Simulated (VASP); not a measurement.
Ge3P5: single point with PBE

Ge3P5:

```
CELL_PARAMETERS angstrom
3.57987 2.06684 4.03605
-3.57987 2.06684 4.03605
0.00000 -4.13368 4.03605
ATOMIC_POSITIONS crystal
Ge 0.99607 0.49051 0.49051
Ge 0.49051 0.49051 0.99607
Ge 0.49051 0.99607 0.49051
P 0.02052 0.02052 0.02052
P 0.26234 0.77012 0.26234
P 0.77012 0.26234 0.26234
P 0.26234 0.26234 0.77012
P 0.74759 0.74759 0.74759
```

```
Program                : VASP 6.6.1
Task                   : single point
Functional             : PBE
Potentials or basis    : VASP PAW PBE potentials, release 64 (Ge_d, P)
Cutoff                 : 520 eV
k mesh                 : 3 × 3 × 3
Occupations            : gaussian, width 0.2 eV
Spin                   : no spin polarisation
Dipole correction      : no
Further INCAR settings : ALGO = Normal; EDIFF = 1e-06; NBANDS = 44
```

```
Pressure               : -0.1 GPa
Largest force          : 0.081 eV/Å
Band gap on the k mesh : zero (an odd number of electrons rules out a gap without spin polarisation)
```

Forces in eV/Å, atoms in the order of the input:
```
Ge   0.012  0.007  0.004
Ge   0.000 -0.014  0.004
Ge  -0.012  0.007  0.004
P    0.000  0.000  0.081
P   -0.029  0.017 -0.018
P    0.029  0.017 -0.018
P    0.000 -0.033 -0.018
P    0.000  0.000 -0.041
```

Stress tensor (GPa, compression positive):
```
-0.13  0.00  0.00
 0.00 -0.13  0.00
 0.00  0.00 -0.01
```

Levels at points of the mesh, in eV from the Fermi level:
```tsv
k point	band 31	band 32	band 33	band 34	band 35	band 36
(0.00, 0.00, 0.00)	-1.75	-1.18	-1.18	-0.65	-0.65	0.48
```

Run time: 39 s on 1 thread of Intel(R) Xeon(R) 6975P-C (Granite Rapids), with other jobs on the host, peak memory 0.31 GiB.

Caveat: the k points lie up to 0.38 Å⁻¹ apart, too coarse for converged energies and pressures of a metal; an odd number of electrons without spin polarisation forces a metal; a magnetic or distorted state may lie lower.
